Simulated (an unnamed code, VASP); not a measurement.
## Two plane-wave programs on Nb2PdSe5

```xyz
8
Lattice="6.2329 0.0000 0.0000 -3.1165 5.3979 0.0000 0.0000 0.0000 6.7596" Properties=species:S:1:pos:R:3 pbc="T T T"
Nb    0.0000    3.5986    5.0324
Nb    3.1165    1.7993    5.0324
Pd    0.0000    0.0000    4.9500
Se    0.0000    3.5986    2.7596
Se    3.1165    1.7993    2.7596
Se    2.0289    0.0000    6.3968
Se   -1.0145    1.7571    6.3968
Se    2.1020    3.6407    6.3968
```

Alike in both runs: task relaxation of cell and atoms; functional PBE; k mesh 3 × 3 × 4; occupations gaussian, width 0.1 eV; no spin polarisation.

```csv
,VASP,unnamed code
version,VASP 6.6.1,unnamed code
potentials or method,"VASP PAW PBE potentials, release 64 (Nb_sv, Pd, Se)","scalar-relativistic, plane waves, PAW"
plane-wave cutoff (eV),500,420
valence electrons in the cell,66,124
```

|  | VASP | unnamed code | unnamed code less VASP |
| --- | --- | --- | --- |
| gap on the k mesh at the Fermi level, each at its own relaxed structure (eV) | 0.87 | 0.87 | +0.006 |
| relaxed volume (Å³/atom) | 35.23 | 35.60 | +0.373 |
| relaxed length of the cell vector where the two differ most in proportion (Å) | 6.890 | 6.973 | +0.0824 |

VASP's potentials hold 66 valence electrons a cell and the unnamed code's 124, so a difference there can come from the potentials and not from the codes.

Noted on VASP's run: the volume moved by over 15 %.

Cost of the runs:

- unnamed code: 194 s of wall time on 1 thread of an AMD EPYC (Zen 3), started by `dft run input.yaml --threads 1 --pin off --max-ram 2560MiB --backend cpu --events-out ev --progress --plain --runs-dir out`.

Each run was timed once on a host shared with other jobs, which can slow it. The unnamed code's time covers its whole relaxation, of 6 steps. The unnamed code was a development build.
